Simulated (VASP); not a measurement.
# GaP (F-43m) in VASP: single point with HSE06

Aim: the single point of GaP with HSE06.

Program: VASP 6.6.1. These are calculated values, not measurements. Logs are shortened: lines on timing, memory, paths and dates and some standing lists are left out, and cuts for length are marked.

**What was measured.**

“Stacking defects in GaP nanowires: Electronic structure and optical properties”, 2018, arxiv:1810.01194 quotes, for a bulk crystal of GaP at 10 K: band gap 2.34 eV (indirect).

How close the calculation comes is told below.

## 1. The cell of the first run

Symmetry: F-43m, No. 216, cubic system. The conventional cell has a = 5.451 Å, b = 5.451 Å, c = 5.451 Å, α = 90.00°, β = 90.00°, γ = 90.00°. Within 3.1 Å of Ga (site symmetry -43m) lie 4 P at 2.36 Å. P (site symmetry -43m) has 4 Ga at 2.36 Å within 3.1 Å.

## 2. Single point, HSE06

The input, POSCAR:

```
GaP
1.0
    0.0000000000      2.7254102038      2.7254102038
    2.7254102038      0.0000000000      2.7254102038
    2.7254102038      2.7254102038      0.0000000000
Ga P
1 1
Direct
    0.0000000000      0.0000000000      0.0000000000
    0.2500000000      0.2500000000      0.2500000000
```

The input, INCAR.step1:

```
SYSTEM = GaP
PREC = Accurate
ENCUT = 400
EDIFF = 1E-5
ISMEAR = 0
SIGMA = 0.01
LREAL = .FALSE.
LASPH = .TRUE.
NELM = 120
ALGO = Normal
ISIF = 2
LWAVE = .TRUE.
NBANDS = 16
GGA = PE
GGA_COMPAT = .FALSE.
```

The input, INCAR.step2:

```
SYSTEM = GaP
PREC = Accurate
ENCUT = 400
EDIFF = 1E-6
ISMEAR = 0
SIGMA = 0.01
LREAL = .FALSE.
LASPH = .TRUE.
NELM = 120
ALGO = Normal
ISIF = 2
LWAVE = .FALSE.
LCHARG = .TRUE.
GGA = PE
LHFCALC = .TRUE.
HFSCREEN = 0.2079
PRECFOCK = Normal
LELF = .TRUE.
LVHAR = .TRUE.
NBANDS = 16
ISTART = 1
GGA_COMPAT = .FALSE.
```

The input, KPOINTS:

```
regular mesh
0
G
  6 6 6
  0 0 0
```

Potentials or basis: VASP PAW PBE potentials, release 64 (Ga_d, P).

Command:

```console
$ cat potpaw_PBE.64/Ga_d/POTCAR potpaw_PBE.64/P/POTCAR > POTCAR
$ cp INCAR.step1 INCAR
$ mpirun -np 1 vasp_std > vasp.out
$ cp INCAR.step2 INCAR
$ mpirun -np 1 vasp_std > vasp.out
```

OUTCAR:

```text
SYSTEM = GaP
   PREC = Accurate
   ENCUT = 400
   EDIFF = 1E-6
   ISMEAR = 0
   LREAL = .FALSE.
   LASPH = .TRUE.
   NELM = 120
   ISIF = 2
   GGA = PE
   LHFCALC = .TRUE.
   HFSCREEN = 0.2079
   PRECFOCK = Normal
   ISTART = 1

 ion  position               nearest neighbor table
   1  0.000  0.000  0.000-   2 2.36   2 2.36   2 2.36   2 2.36
   2  0.250  0.250  0.250-   1 2.36   1 2.36   1 2.36   1 2.36

  LATTYP: Found a face centered cubic cell.
 ALAT       =     5.4508204076

  Lattice vectors:

 A1 = (   0.0000000000,   2.7254102038,   2.7254102038)
 A2 = (   2.7254102038,   0.0000000000,   2.7254102038)
 A3 = (   2.7254102038,   2.7254102038,   0.0000000000)

Analysis of symmetry for initial positions (statically):
=====================================================================
 Subroutine PRICEL returns:
 Original cell was already a primitive cell.

 Routine SETGRP: Setting up the symmetry group for a
 face centered cubic supercell.

 Subroutine GETGRP returns: Found 24 space group operations
 (whereof 24 operations were pure point group operations)
 out of a pool of 48 trial point group operations.

The static configuration has the point symmetry T_d .

Analysis of symmetry for dynamics (positions and initial velocities):
=====================================================================
 Subroutine PRICEL returns:
 Original cell was already a primitive cell.

 Routine SETGRP: Setting up the symmetry group for a
 face centered cubic supercell.

 Subroutine GETGRP returns: Found 24 space group operations
 (whereof 24 operations were pure point group operations)
 out of a pool of 48 trial point group operations.

The dynamic configuration has the point symmetry T_d .

 Subroutine INISYM returns: Found 24 space group operations
 (whereof 24 operations are pure point group operations),
 and found     1 'primitive' translations

----------------------------------------------------------------------------------------

                                     Primitive cell

  volume of cell :      40.4879

  direct lattice vectors                    reciprocal lattice vectors
     0.000000000  2.725410204  2.725410204    -0.183458622  0.183458622  0.183458622
     2.725410204  0.000000000  2.725410204     0.183458622 -0.183458622  0.183458622
     2.725410204  2.725410204  0.000000000     0.183458622  0.183458622 -0.183458622

  length of vectors
[... 81 lines left out ...]
   POTIM  = 0.5000    time-step for ionic-motion
   TEBEG  =    0.0;   TEEND  =   0.0 temperature during run
   PSTRESS=    0.0 pullay stress
   NELECT =      18.0000    total number of electrons
   NUPDOWN=      -1.0000    fix difference up-down
   EMIN   =  10.00;   EMAX   =-10.00  energy-range for DOS
   EFERMI =   0.00;   METHOD = LEGACY
   ISMEAR =     0;   SIGMA  =   0.01  broadening in eV -4-tet -1-fermi 0-gaus
   EFERMI_NEDOS =   21; number of points for ismear=-14 and -15
   IALGO  =     38    algorithm
   IMIX   =      1    mixing-type and parameters
     AMIX     =   0.40;   BMIX     =  1.00
     AMIX_MAG =   1.60;   BMIX_MAG =  1.00
  volume/ion in A,a.u.               =      20.24       136.61
  Fermi-wavevector in a.u.,A,eV,Ry     =   1.249464  2.361145 21.240879  1.561161
  Thomas-Fermi vector in A             =   2.383503
   LORBIT       =      0    0 simple, 1 ext, 2 COOP (PROOUT), +10 PAW based schemes
   GGA     = PE    functional components
   LHFCALC =     T    Hartree Fock is set to
   PRECFOCK=normal    Normal, Fast or Accurate (Low or Medium for compatibility)
   ENCUT4O =  -1.0   cutoff for four orbital integrals eV
   NKREDX  =     1    reduce k-point grid by
   NKREDY  =     1    reduce k-point grid by
   NKREDZ  =     1    reduce k-point grid by
   AEXX    =    0.2500 exact exchange contribution
   HFSCREEN=    0.2079 screening length (either q_TF or 0.3 A-1)
   HFSCREENC=   0.2079 screening length for correlation (either q_TF or 0.3 A-1)
   ENCUTFOCK=  -1.0 apply spherical cutoff to Coloumb kernel
   IVDW    =     0    specifies the selected vdW correction
   LEPSILON=     F    determine dielectric tensor
   LRPA    =     F    only Hartree local field effects (RPA)
 non-spin polarized calculation
 Gauss-broadening in eV      SIGMA  =   0.01
  energy-cutoff  :      400.00
  volume of cell :       40.49
 maximum number of plane-waves:       754
 NGX is ok and might be reduce to    28
  NGX = 20; NGY = 20; NGZ = 20

 number of electron      18.0000016 magnetization

 Free energy of the ion-electron system (eV)
  ---------------------------------------------------
  ext. energy  EPLUGINS =         0.00000000
  ---------------------------------------------------
  free energy    TOTEN  =       -10.77714476 eV

  energy without entropy =      -10.77714476  energy(sigma->0) =      -10.77714476

 E-fermi :   4.3287     XC(G=0):  -8.1557

 val. band max:        4.2136649152   @ k =   0.0000   0.0000   0.0000
 cond. band min:       6.5067115123   @ k =   0.5000   0.5000   0.0000
 fundamental gap:      2.2930465971
 Fermi energy:         4.3287136895

 k-point     1 :       0.0000    0.0000    0.0000
  band No.  band energies     occupation
      1     -12.8384      2.00000
      2     -12.8384      2.00000
      3     -12.8384      2.00000
      4     -12.7373      2.00000
      5     -12.7373      2.00000
      6      -9.5653      2.00000
[... 281 lines left out ...]
      3     -12.7819      2.00000
      4     -12.7570      2.00000
      5     -12.7261      2.00000
      6      -6.2924      2.00000
[... 8 lines left out ...]
     15      17.5060      0.00000
     16      19.2680      0.00000

------------------------ aborting loop because EDIFF is reached ----------------------------------------

  FORCE on cell =-STRESS in cart. coord.  units (eV):
  Direction    XX          YY          ZZ          XY          YZ          ZX
  --------------------------------------------------------------------------------------
  -------------------------------------------------------------------------------------
  Total        0.0798279      0.0798279      0.0798279     -0.0000000      0.0000000     -0.0000000
  in kB        3.1589290      3.1589290      3.1589290     -0.0000000      0.0000000     -0.0000000
  external PRESSURE =       3.1589290 kB  Pullay stress =       0.0000000 kB

 VOLUME and BASIS-vectors are now :
 -----------------------------------------------------------------------------
  energy-cutoff  :      400.00
  volume of cell :       40.49
      direct lattice vectors                 reciprocal lattice vectors
     0.000000000  2.725410204  2.725410204    -0.183458622  0.183458622  0.183458622
     2.725410204  0.000000000  2.725410204     0.183458622 -0.183458622  0.183458622
     2.725410204  2.725410204  0.000000000     0.183458622  0.183458622 -0.183458622

 POSITION                                       TOTAL-FORCE (eV/Angst)
 -----------------------------------------------------------------------------------
      0.00000      0.00000      0.00000         0.000000     -0.000000      0.000000
      1.36271      1.36271      1.36271        -0.000000      0.000000     -0.000000
 -----------------------------------------------------------------------------------
    total drift:                                0.000046      0.000039      0.000027

  FREE ENERGIE OF THE ION-ELECTRON SYSTEM (eV)
  ---------------------------------------------------
  free  energy   TOTEN  =       -10.7771447574 eV

  energy  without entropy=      -10.7771447574  energy(sigma->0) =      -10.77714476
```

OSZICAR.step1:

```text
N       E                     dE             d eps       ncg     rms          rms(c)
DAV:   1     0.771406177620E+02    0.77141E+02   -0.79045E+03   512   0.142E+03
DAV:   2    -0.353987141068E+01   -0.80680E+02   -0.77119E+02   568   0.284E+02
DAV:   3    -0.928231371833E+01   -0.57424E+01   -0.57287E+01   616   0.619E+01
DAV:   4    -0.937268514706E+01   -0.90371E-01   -0.90347E-01   672   0.846E+00
DAV:   5    -0.937432275554E+01   -0.16376E-02   -0.16375E-02   608   0.983E-01    0.425E+00
DAV:   6    -0.912792596152E+01    0.24640E+00   -0.38157E-01   792   0.104E+01    0.282E+00
DAV:   7    -0.910041247956E+01    0.27513E-01   -0.95971E-02   680   0.205E+00    0.112E+00
DAV:   8    -0.910080401664E+01   -0.39154E-03   -0.13645E-02   592   0.140E+00    0.200E-01
DAV:   9    -0.910121908244E+01   -0.41507E-03   -0.13462E-03   624   0.500E-01    0.815E-02
DAV:  10    -0.910129236662E+01   -0.73284E-04   -0.11389E-04   760   0.116E-01    0.406E-02
DAV:  11    -0.910136453979E+01   -0.72173E-04   -0.98016E-05   552   0.816E-02    0.507E-03
DAV:  12    -0.910136416946E+01    0.37033E-06   -0.25294E-06   472   0.211E-02
   1 F= -.91013642E+01 E0= -.91013642E+01  d E =-.119555E-54
```

Wall time 26 min (1 thread of AMD EPYC 7R43 (Zen 3), shared host); peak memory 0.23 GiB.

What came out:

```
Free energy            : -10.7771 eV
Pressure               : 0.3 GPa
Band gap on the k mesh : 2.29 eV (least direct gap 2.79 eV)
```

Levels at points of the mesh, in eV from the valence-band top:
```tsv
k point	band 5	band 6	band 7	band 8	band 9	band 10	band 11	band 12	band 13	band 14
(0.00, 0.00, 0.00)	-16.95	-13.78	0.00	0.00	0.00	2.79	4.77	4.77	4.77	9.86
(0.50, 0.00, 0.00)	-16.95	-11.55	-7.23	-1.21	-1.21	2.51	5.62	5.62	9.26	12.15
(0.50, 0.50, 0.00)	-16.93	-10.58	-7.33	-2.92	-2.92	2.29	2.56	12.06	12.06	12.57
```

Caveat: the PAW data sets were made with another functional, which shifts forces and pressure a little.

## 3. Against experiment

Step 2. A measured gap of GaP is 2.34 eV (indirect; 10 K; quoted in “Stacking defects in GaP nanowires: Electronic structure and optical properties”, 2018, arxiv:1810.01194); the calculated 2.29 eV misses it by -0.05 eV. Spin-orbit coupling on Ga is left out. The value is that of HSE06 on a finite k mesh, which can miss the band edges, without temperature or zero-point motion.
